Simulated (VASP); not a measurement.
Input of a VASP 6.6.1 run:

INCAR

```
SYSTEM = H3C2N
PREC     = Accurate       ! precision mode
ENCUT    = 520            ! plane-wave cutoff, eV
EDIFF    = 1E-6           ! SCF threshold, eV
ISMEAR   = -1             ! smearing method
SIGMA    = 0.05           ! smearing width, eV
LREAL    = Auto         
LASPH    = .TRUE.         ! aspherical terms in the spheres
NELM     = 120            ! most SCF steps
ALGO     = Normal         ! electronic algorithm
ISIF     = 2              ! what is computed and relaxed
LWAVE    = .FALSE.        ! write WAVECAR
LCHARG   = .FALSE.        ! write CHGCAR
GGA      = PE             ! functional
IVDW     = 12             ! dispersion correction
NBANDS   = 72             ! bands
GGA_COMPAT= .FALSE.
```

Contents of KPOINTS:

```
regular mesh
0
G
  1 1 1
  0 0 0
```

Contents of POSCAR:

```
H3C2N
1.0
    8.0517480000      0.0000000000      0.0000000000
    0.0000000000      8.0517480000      0.0000000000
    0.0000000000      0.0000000000      8.0517480000
C N H
12 6 18
Direct
    0.9708450885      0.6820506553      0.3311703248
    1.1032138611      0.7845004588      0.2767473597
    0.3523085919      0.0281429573      0.5660634188
    0.2838389875      0.1757754962      0.4818705205
    0.6859131707      0.4506350671      0.6764618068
    0.7372063805      0.5302699488      0.8295962566
    0.6022667376      0.9326297842      0.1004253983
    0.6980968605      1.0044899567      0.2347688974
    0.1084857599      0.2218772868      0.0344024676
   -0.0491694474      0.1840221527     -0.0473685962
    0.4815724486      0.4198964001      0.1224827205
    0.5248549756      0.5342442411      0.2576707567
    1.2012174251      0.8734376684      0.2210079103
    0.2177663782      0.2887074956      0.4152141870
    0.7956905755      0.5865558634      0.9504147422
    0.7633249327      1.0725497122      0.3437762831
   -0.1727202590      0.1684478948     -0.1146831719
    0.5677524930      0.6250071413      0.3644922817
    1.0205734208      0.5861087555      0.4115876453
    0.8678736592      0.7525570845      0.3882014191
    0.9117399104      0.6197412040      0.2223864930
    0.3907101911     -0.0662216453      0.4698110274
    0.4624089080      0.0758593041      0.6380229486
    0.2564536297     -0.0269755089      0.6542306093
    0.7442855887      0.5068464636      0.5682989582
    0.7158942381      0.3198063327      0.6812309576
    0.5471606911      0.4630174715      0.6741144904
    0.6151459286      1.0026518465     -0.0104821959
    0.6503432547      0.8076755507      0.0681218538
    0.4726302910      0.9169685887      0.1335610603
    0.0870245815      0.2486540811      0.1683485375
    0.1847052342      0.1152172174      0.0298692905
    0.1747198248      0.3245382245     -0.0231378329
    0.4686559987      0.4940914693      0.0081845582
    0.5866924797      0.3344242766      0.1110069515
    0.3666905621      0.3454901967      0.1386282830
```

Potentials or basis: VASP PAW PBE potentials, release 64 (C, N, H).

Launch:

```bash
$ cat potpaw_PBE.64/C/POTCAR potpaw_PBE.64/N/POTCAR potpaw_PBE.64/H/POTCAR > POTCAR
$ mpirun -np 1 vasp_gam > vasp.out
```

Q: Estimate the pressure.

A: 0.0 GPa.

Q: Predict the band gap on the k mesh.

A: 6.11 eV.

Q: What does it give for the dispersion energy per atom?

A: -0.046 eV.

Stress tensor (GPa, compression positive):
```
 0.39  0.19 -0.07
 0.19 -0.14 -1.17
-0.07 -1.17 -0.25
```

Caveat: the k points lie up to 0.78 Å⁻¹ apart.

The PBE+D3(BJ) single point behind this (36 atoms in its input) took 1.8 min of wall time on one MPI rank of Intel Xeon 8481C. The host was shared with other jobs, which can slow a run.
